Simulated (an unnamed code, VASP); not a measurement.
# Two plane-wave programs on NaF

File POSCAR:

```
NaF
1.0
    3.8816050879      0.0000000000      0.0000000000
   -1.9408025440      3.3615686136      0.0000000000
    0.0000000000      0.0000000000      4.5454176058
Na F
2 2
Direct
    0.3333333333      0.6666666667      0.2500000000
    0.6666666667      0.3333333333      0.7500000000
    0.6666666667      0.3333333333      0.2500000000
    0.3333333333      0.6666666667      0.7500000000
```

File INCAR.step1:

```
  PREC = Accurate
  ENCUT = 520
  ISMEAR = 0
  SIGMA = 0.01
  LREAL = F
  LASPH = T
  NELM = 100
  NBANDS = 22
  GGA = PE
  ALGO = Normal
  EDIFF = 1E-4
  LWAVE = T
  LCHARG = F
```

INCAR.step2

```
  PREC = Accurate
  ENCUT = 520
  EDIFF = 1E-6
  ISMEAR = 0
  SIGMA = 0.01
  LREAL = F
  LASPH = T
  NELM = 100
  ALGO = Normal
  ISIF = 2
  LWAVE = F
  LCHARG = F
  METAGGA = R2SCAN
  LMIXTAU = T
  NBANDS = 22
  ISTART = 1
```

The input KPOINTS:

```
regular mesh
0
Gamma
  12 12 6
```

Input for the unnamed code:

```yaml
crystal:
  lattice:
    - [3.8816050879, 0.0, 0.0]
    - [-1.940802544, 3.3615686136, 0.0]
    - [0.0, 0.0, 4.5454176058]
  atoms:
    - { symbol: Na, position: [0.3333333333, 0.6666666667, 0.25] }
    - { symbol: Na, position: [0.6666666667, 0.3333333333, 0.75] }
    - { symbol: F, position: [0.6666666667, 0.3333333333, 0.25] }
    - { symbol: F, position: [0.3333333333, 0.6666666667, 0.75] }
kpoints:
  mp_grid: { grid: [12, 12, 6] }
  band_path:
    path:
      - [0.0, 0.0, 0.0]
      - [0.5, 0.0, 0.0]
      - [0.3333333333, 0.3333333333, 0.0]
      - [0.0, 0.0, 0.5]
      - [0.5, 0.0, 0.5]
      - [0.3333333333, 0.3333333333, 0.5]
    npoints: 1
hamiltonian:
  xc: r2scan
scf:
  occupations: { method: fixed }
  n_extra_bands: 5
output:
  forces: true
  stress: true
  eigenvalues: true
```

Change from the starting cell: epitaxial_xy strain +0.3%.

Alike in both runs: task single point; functional r2SCAN; k mesh 12 × 12 × 6; no spin polarisation.

|  | VASP | unnamed code |
| --- | --- | --- |
| version | VASP 6.6.1 | unnamed code |
| potentials or method | VASP PAW PBE potentials, release 64 (Na_pv, F) | plane waves, PAW |
| plane-wave cutoff (eV) | 520 | 500 |
| occupations | gaussian, width 0.01 eV | fixed |
| valence electrons in the cell | 28 | 32 |

|  | VASP | unnamed code | unnamed code less VASP |
| --- | --- | --- | --- |
| gap on the k mesh at the Fermi level (eV) | 6.33 | 6.32 | -0.015 |
| pressure (GPa) | -0.7 | -0.2 | +0.52 |
| traceless stress, the component that is largest in VASP (GPa) | 0.28 | 0.23 | -0.054 |

VASP's potentials were made for PBE, not for r2SCAN. VASP's potentials hold 28 valence electrons a cell and the unnamed code's 32, so a difference there can come from the potentials and not from the codes.

Run times:

|  | unnamed code | VASP |
| --- | --- | --- |
| wall time | 12 s | not given |
| run on | 4 threads | 1 core |
| processor | not recorded | Intel Xeon 6975P-C (Granite Rapids) |
| launch command | `dft run input.yaml --threads 4 --pin off --max-ram 3686MiB --backend cpu --events-out ev --progress --plain --runs-dir out` | `mpirun -np 1 vasp_std > vasp.out` |

Each time is that of a single run on a shared host, so it is rough. A run may also have computed things that aren't shown. The unnamed code was a development build.
